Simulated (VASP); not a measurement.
# CsI (P1) in VASP: single point with PBEsol

Aim: the single point of CsI with PBEsol.

Program: VASP 6.6.1. These are calculated values, not measurements. Logs are shortened: lines on timing, memory, paths and dates and some standing lists are left out, and cuts for length are marked.

## Step 1: The cell of the first run

The typed cell holds 16 atoms: a = 11.262 Å, b = 11.262 Å, c = 11.262 Å, α = 60.00°, β = 60.00°, γ = 60.00°.

## Step 2: Single point, PBEsol (dynamics (nve) at 1800 K, volume x 1.06, from the last frame before)

Contents of INCAR:

```
SYSTEM = CsI
  ALGO = Normal
  EDIFF = 1E-7
  ENCUT = 520
  GGA = PS
  ISIF = 2
  ISMEAR = -1
  LASPH = .TRUE.
  LCHARG = .FALSE.
  LREAL = Auto
  LWAVE = .FALSE.
  NBANDS = 78
  NELM = 100
  PREC = Accurate
  SIGMA = 0.1551
```

Contents of KPOINTS:

```
k-points
0
G
  1 1 1
  0 0 0
```

Contents of POSCAR:

```
CsI
1.0
   -7.9633418343     -7.9633418343      0.0000000000
    0.0000000000     -7.9633418343      7.9633418343
   -7.9633418343      0.0000000000      7.9633418343
Cs I
8 8
Direct
    0.5044423037     -0.0124002588      0.0021804288
   -0.0052629287      0.0152049859     -0.0029606289
    0.4963651671      0.4998983571      0.0179623709
    0.0003684383      0.4938341317      0.0025810772
    0.4978279324     -0.0091059760      0.5012479789
    0.0184642959      0.0013562773      0.4972192055
    0.4873091073      0.4986011002      0.5071858127
    0.0028826466      0.4973398835      0.4993852559
    0.7470353055      0.2506783636      0.2672300831
    0.2597917486      0.2430430013      0.2517887015
    0.7597648859      0.7407831565      0.2508344539
    0.2601849253      0.7500653148      0.2381592476
    0.7379195346      0.2542449567      0.7449550231
    0.2533819396      0.2584516705      0.7366812981
    0.7371794558      0.7613097775      0.7407739267
    0.2422320980      0.7574173162      0.7436030153
```

Potentials or basis: VASP PAW PBE potentials, release 64 (Cs_sv, I).

The run is started by

```sh
> cat potpaw_PBE.64/Cs_sv/POTCAR potpaw_PBE.64/I/POTCAR > POTCAR
> mpirun -np 1 vasp_gam > vasp.out
```

OUTCAR:

```text
SYSTEM = CsI
   EDIFF = 1E-7
   ENCUT = 520
   GGA = PS
   ISIF = 2
   ISMEAR = -1
   LASPH = .TRUE.
   LREAL = Auto
   NELM = 100
   PREC = Accurate

 ion  position               nearest neighbor table
   1  0.504  0.988  0.002-
   2  0.995  0.015  0.997-
   3  0.496  0.500  0.018-
   4  0.000  0.494  0.003-
   5  0.498  0.991  0.501-
   6  0.018  0.001  0.497-
[... 8 lines left out ...]
  15  0.737  0.761  0.741-
  16  0.242  0.757  0.744-

  LATTYP: Found a face centered cubic cell.
 ALAT       =    15.9266836686

  Lattice vectors:

 A1 = (  -7.9633418343,  -7.9633418343,   0.0000000000)
 A2 = (   0.0000000000,  -7.9633418343,   7.9633418343)
 A3 = (  -7.9633418343,   0.0000000000,   7.9633418343)

Analysis of symmetry for initial positions (statically):
=====================================================================
 Subroutine PRICEL returns:
 Original cell was already a primitive cell.

 Routine SETGRP: Setting up the symmetry group for a
 face centered cubic supercell.

 Subroutine GETGRP returns: Found  1 space group operations
 (whereof  1 operations were pure point group operations)
 out of a pool of 48 trial point group operations.

The static configuration has the point symmetry C_1 .

Analysis of symmetry for dynamics (positions and initial velocities):
=====================================================================
 Subroutine PRICEL returns:
 Original cell was already a primitive cell.

 Routine SETGRP: Setting up the symmetry group for a
 face centered cubic supercell.

 Subroutine GETGRP returns: Found  1 space group operations
 (whereof  1 operations were pure point group operations)
 out of a pool of 48 trial point group operations.

The dynamic configuration has the point symmetry C_1 .

 Subroutine INISYM returns: Found  1 space group operations
 (whereof  1 operations are pure point group operations),
 and found     1 'primitive' translations

----------------------------------------------------------------------------------------

                                     Primitive cell

  volume of cell :    1009.9877

  direct lattice vectors                    reciprocal lattice vectors
    -7.963341834 -7.963341834  0.000000000    -0.062787710 -0.062787710 -0.062787710
     0.000000000 -7.963341834  7.963341834     0.062787710 -0.062787710  0.062787710
    -7.963341834  0.000000000  7.963341834    -0.062787710  0.062787710  0.062787710

  length of vectors
    11.261866024 11.261866024 11.261866024     0.108751504  0.108751504  0.108751504

  position of ions in fractional coordinates (direct lattice)
     0.504442304  0.987599741  0.002180429
     0.994737071  0.015204986  0.997039371
     0.496365167  0.499898357  0.017962371
     0.000368438  0.493834132  0.002581077
     0.497827932  0.990894024  0.501247979
     0.018464296  0.001356277  0.497219206
[... 8 lines left out ...]
     0.737179456  0.761309778  0.740773927
     0.242232098  0.757417316  0.743603015

  ion indices of the primitive-cell ions
   primitive index   ion index
                 1           1
                 2           2
                 3           3
                 4           4
                 5           5
                 6           6
[... 8 lines left out ...]
                15          15
                16          16

----------------------------------------------------------------------------------------

 KPOINTS: k-points

Automatic generation of k-mesh.
 Grid dimensions read from file:
 generate k-points for:    1    1    1

 Generating k-lattice:

  Cartesian coordinates                     Fractional coordinates (reciprocal lattice)
    -0.062787710 -0.062787710 -0.062787710     1.000000000  0.000000000  0.000000000
     0.062787710 -0.062787710  0.062787710     0.000000000  1.000000000  0.000000000
    -0.062787710  0.062787710  0.062787710     0.000000000  0.000000000  1.000000000

  Length of vectors
     0.108751504  0.108751504  0.108751504

  Shift w.r.t. Gamma in fractional coordinates (k-lattice)
     0.000000000  0.000000000  0.000000000

 Subroutine IBZKPT returns following result:
 ===========================================

 Found      1 irreducible k-points:

 Following reciprocal coordinates:
            Coordinates               Weight
  0.000000  0.000000  0.000000      1.000000
   k-points           NKPTS =      1   k-points in BZ     NKDIM =      1   number of bands    NBANDS=     78
   number of dos      NEDOS =    301   number of ions     NIONS =     16
   total plane-waves  NPLWV = 592704
   dimension x,y,z NGX =    84 NGY =   84 NGZ =   84
   dimension x,y,z NGXF=   168 NGYF=  168 NGZF=  168
   ions per type =               8   8
   NGX,Y,Z   is equivalent  to a cutoff of  12.40, 12.40, 12.40 a.u.
   NGXF,Y,Z  is equivalent  to a cutoff of  24.80, 24.80, 24.80 a.u.
 SYSTEM =  CsI
   PREC   = accura    normal or accurate (medium, high low for compatibility)
   ISTART =      0    job   : 0-new  1-cont  2-samecut
   ICHARG =      2    charge: 1-file 2-atom 10-const
   ISPIN  =      1    spin polarized calculation?
   LNONCOLLINEAR =      F non collinear calculations
   LSORBIT =      F    spin-orbit coupling
   LASPH  =      T    aspherical Exc in radial PAW
   ENCUT  =  520.0 eV  38.22 Ry    6.18 a.u.  20.94 20.94 20.94*2*pi/ulx,y,z
   NELM   =    100;   NELMIN=  2; NELMDL= -5     # of ELM steps
   EDIFF  = 0.1E-06   stopping-criterion for ELM
   LREAL  =      T    real-space projection
   EDIFFG = 0.1E-05   stopping-criterion for IOM
   NSW    =      0    number of steps for IOM
   IBRION =     -1    ionic relax: 0-MD 1-quasi-New 2-CG
   NFREE  =      0    steps in history (QN), initial steepest desc. (CG)
   ISIF   =      2    stress and relaxation
   ISYM   =      2    0-nonsym 1-usesym 2-fastsym
   POTIM  = 0.5000    time-step for ionic-motion
   TEBEG  =    0.0;   TEEND  =   0.0 temperature during run
   PSTRESS=    0.0 pullay stress
   NELECT =     128.0000    total number of electrons
   NUPDOWN=      -1.0000    fix difference up-down
   EMIN   =  10.00;   EMAX   =-10.00  energy-range for DOS
   EFERMI =   0.00;   METHOD = LEGACY
   ISMEAR =    -1;   SIGMA  =   0.16  broadening in eV -4-tet -1-fermi 0-gaus
   EFERMI_NEDOS =   21; number of points for ismear=-14 and -15
   IALGO  =     38    algorithm
   IMIX   =      4    mixing-type and parameters
     AMIX     =   0.40;   BMIX     =  1.00
     AMIX_MAG =   1.60;   BMIX_MAG =  1.00
  volume/ion in A,a.u.               =      63.12       425.98
  Fermi-wavevector in a.u.,A,eV,Ry     =   0.822317  1.553955  9.200339  0.676206
  Thomas-Fermi vector in A             =   1.933631
   LORBIT       =      0    0 simple, 1 ext, 2 COOP (PROOUT), +10 PAW based schemes
   GGA     = PS    functional components
   LHFCALC =     F    Hartree Fock is set to
   AEXX    =    0.0000 exact exchange contribution
   IVDW    =     0    specifies the selected vdW correction
   LEPSILON=     F    determine dielectric tensor
   LRPA    =     F    only Hartree local field effects (RPA)
 non-spin polarized calculation
  energy-cutoff  :      520.00
  volume of cell :     1009.99
 maximum number of plane-waves:     13659
 NGX is ok and might be reduce to    84
   NGX = 41   NGY = 41   NGZ = 41

 number of electron     127.9999999 magnetization

 Free energy of the ion-electron system (eV)
  ---------------------------------------------------
  ext. energy  EPLUGINS =         0.00000000
  ---------------------------------------------------
  free energy    TOTEN  =       -45.33674807 eV

  energy without entropy =      -45.33656667  energy(sigma->0) =      -45.33665737

 E-fermi :   0.9469     XC(G=0):  -6.6180

 val. band max:       -1.0221932011   @ k =   0.0000   0.0000   0.0000
 cond. band min:       2.6107025637   @ k =   0.0000   0.0000   0.0000
 fundamental gap:      3.6328957648
 Fermi energy:         0.9469025680

 k-point     1 :       0.0000    0.0000    0.0000
  band No.  band energies     occupation
      1     -21.3067      2.00000
      2     -21.2625      2.00000
      3     -21.1912      2.00000
      4     -21.1780      2.00000
      5     -21.1444      2.00000
      6     -21.1163      2.00000
[... 68 lines left out ...]
     75       4.5722      0.00000
     76       4.5833      0.00000
 [bands above 76 left out]

------------------------ aborting loop because EDIFF is reached ----------------------------------------

  FORCE on cell =-STRESS in cart. coord.  units (eV):
  Direction    XX          YY          ZZ          XY          YZ          ZX
  --------------------------------------------------------------------------------------
  -------------------------------------------------------------------------------------
  Total       -4.0780044     -4.2597039     -4.3647796     -0.0044864     -0.0430424      0.0076870
  in kB       -6.4690752     -6.7573113     -6.9239964     -0.0071170     -0.0682796      0.0121942
  external PRESSURE =      -6.7167943 kB  Pullay stress =       0.0000000 kB

 VOLUME and BASIS-vectors are now :
 -----------------------------------------------------------------------------
  energy-cutoff  :      520.00
  volume of cell :     1009.99
      direct lattice vectors                 reciprocal lattice vectors
    -7.963341834 -7.963341834  0.000000000    -0.062787710 -0.062787710 -0.062787710
     0.000000000 -7.963341834  7.963341834     0.062787710 -0.062787710  0.062787710
    -7.963341834  0.000000000  7.963341834    -0.062787710  0.062787710  0.062787710

 POSITION                                       TOTAL-FORCE (eV/Angst)
 -----------------------------------------------------------------------------------
     -4.03441    -11.88164      7.88196         0.012232     -0.095268      0.006716
    -15.86120     -8.04251      8.06085        -0.001518      0.055236     -0.030403
     -4.09577     -7.93359      4.12390         0.042936     -0.026592     -0.135139
     -0.02349     -3.93550      3.95312         0.009443     -0.028833      0.031204
     -7.95598    -11.85520     11.88244        -0.026062     -0.053795      0.003268
     -4.10656     -0.15784      3.97033         0.127815      0.106150      0.035893
[... 8 lines left out ...]
    -11.76945    -11.93298     11.96161        -0.131485      0.014004     -0.044372
     -7.85054     -7.96055     11.95314        -0.106567      0.038421      0.043768
 -----------------------------------------------------------------------------------
    total drift:                               -0.006160      0.001755     -0.013940

  FREE ENERGIE OF THE ION-ELECTRON SYSTEM (eV)
  ---------------------------------------------------
  free  energy   TOTEN  =       -45.3367480660 eV

  energy  without entropy=      -45.3365666675  energy(sigma->0) =      -45.33665737
```

Run time: 4 min. Hardware: 1 thread of Intel Xeon Platinum 8175M at 2.50GHz (Skylake/Cascade Lake), shared host; peak memory 0.98 GiB.

What came out:

```yaml
Free_energy: -45.3367 eV
Pressure: -0.7 GPa
Largest_force: 0.170 eV/Å
Band_gap_on_the_k_mesh: 3.63 eV
```

Forces on the atoms (eV/Å):
```
Cs   0.012 -0.095  0.007
Cs  -0.002  0.055 -0.030
Cs   0.043 -0.027 -0.135
Cs   0.009 -0.029  0.031
Cs  -0.026 -0.054  0.003
Cs   0.128  0.106  0.036
Cs  -0.049 -0.099 -0.007
Cs   0.053  0.021  0.029
I    0.058 -0.033 -0.102
I    0.062 -0.016 -0.001
I    0.050 -0.027 -0.002
I    0.034  0.053  0.104
I   -0.111 -0.037  0.025
I   -0.024  0.129  0.043
I   -0.131  0.014 -0.044
I   -0.107  0.038  0.044
```

Caveat: the k points lie up to 0.68 Å⁻¹ apart; the PAW data sets were made with another functional, which shifts forces and pressure a little; spin-orbit coupling is left out, which moves the levels of the heavy elements.
